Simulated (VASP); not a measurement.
Set up this calculation in VASP 6.6.1, as the native input.

```yaml
Task: single point
Functional: PBEsol
Potentials_or_basis: VASP PAW PBE potentials, release 64 (Hf_pv, Os)
Cutoff: 520 eV
k_mesh: 9 × 9 × 9
Occupations: fermi-dirac, width 0.05 eV
Spin: no spin polarisation
Dipole_correction: no
Further_INCAR_settings: ALGO = Normal; EDIFF = 1e-07; NBANDS = 16
```

The structure of HfOs lies in POSCAR:

```
HfOs
1.0
    3.2390000000      0.0000000000      0.0000000000
    0.0000000000      3.2390000000      0.0000000000
    0.0000000000      0.0000000000      3.2390000000
Hf Os
1 1
Direct
   -0.0450000000     -0.0450000000     -0.0450000000
    0.5450000000      0.5450000000      0.5450000000
```

This cell differs from its parent crystal: shortest bond scaled by 0.82.

One way to write it, as run:

INCAR

```
PREC = Accurate
ENCUT = 520
EDIFF = 1E-7
ISMEAR = -1
SIGMA = 0.05
LREAL = False
LASPH = True
NELM = 100
ALGO = Normal
ISIF = 2
LWAVE = False
LCHARG = True
GGA = PS
LELF = True
LVHAR = True
NBANDS = 16
```

KPOINTS

```
Automatic mesh
0
Gamma
  9 9 9
```

Potentials or basis: VASP PAW PBE potentials, release 64 (Hf_pv, Os).

Launch:

```sh
$ cat potpaw_PBE.64/Hf_pv/POTCAR potpaw_PBE.64/Os/POTCAR > POTCAR
$ mpirun -np 1 vasp_std > vasp.out
```

Results of the run:

| Item | Value |
| --- | --- |
| Pressure | 17.7 GPa |
| Largest force | 6.163 eV/Å |

Caveat: the cell differs from its parent crystal (shortest bond scaled by 0.82); the cell stands under pressure; the PAW data sets were made with another functional, which shifts forces and pressure a little.

Wall time 15 s on 1 thread of Intel(R) Xeon(R) Platinum 8488C (Sapphire Rapids) (shared host), peak memory 0.17 GiB.
